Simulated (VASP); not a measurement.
# Li3H2: relaxation of cell and atoms with PBE

Li3H2:

```
Li H
1.0
     3.62610    0.00000    0.00000
     0.00000    3.62610    0.00000
     0.00000    0.00000    3.62610
Li H
3 2
Direct
  0.50000 0.00000 0.00000
  0.00000 0.50000 0.00000
  0.00000 0.00000 0.50000
  0.50000 0.50000 0.50000
  0.00000 0.00000 0.00000
```

The cell was generated, and may not be a known phase.

```yaml
Program: VASP 6.6.1
Task: relaxation of cell and atoms
Functional: PBE
Potentials_or_basis: VASP PAW PBE potentials, release 64 (Li_sv, H)
Cutoff: 750 eV
k_mesh: 5 × 5 × 5
Occupations: gaussian, width 0.2 eV
Spin: no spin polarisation
Dipole_correction: no
Further_INCAR_settings: ALGO = Normal; EDIFF = 1e-07; IBRION = 2; EDIFFG = -0.08; NSW = 36; ISIF = 3
```

The relaxed volume is 10.87 Å³/atom, the relaxed cell is a = 3.788 Å, b = 3.788 Å, c = 3.788 Å, α = 90.00°, β = 90.00°, γ = 90.00° and the space group after relaxing (to 0.1 Å) is Pm-3m (No. 221). The energy gained by relaxing is 17.8 meV/atom and the ionic steps are 3. The pressure after relaxing is 0.3 GPa. The band gap on the k mesh is zero (an odd number of electrons rules out a gap without spin polarisation).

The path:
```
step  energy change (eV)  largest force (eV/Å)  pressure (GPa)  volume (Å³)
   1              0.0000                0.0000            4.36        47.68
   2             -0.0415                0.0000            3.02        49.49
   3             -0.0889                0.0000            0.29        54.34
```

Final structure:
```yaml
crystal:
  lattice:
    - [3.78766, 0.00000, 0.00000]
    - [0.00000, 3.78766, 0.00000]
    - [0.00000, 0.00000, 3.78766]
  atoms:
    - { symbol: Li, position: [0.50000, 0.00000, 0.00000] }
    - { symbol: Li, position: [0.00000, 0.50000, 0.00000] }
    - { symbol: Li, position: [0.00000, 0.00000, 0.50000] }
    - { symbol: H, position: [0.50000, 0.50000, 0.50000] }
    - { symbol: H, position: [0.00000, 0.00000, 0.00000] }
```

Levels at points of the mesh, in eV from the Fermi level:
```tsv
k point	band 2	band 3	band 4	band 5	band 6	band 7	band 8	band 9
(0.00, 0.00, 0.00)	-47.68	-47.68	-7.60	-3.29	1.20	1.20	1.20	6.18
```

Run time: 21 s on 1 thread of Intel Xeon 8481C (shared host), peak memory 0.17 GiB.
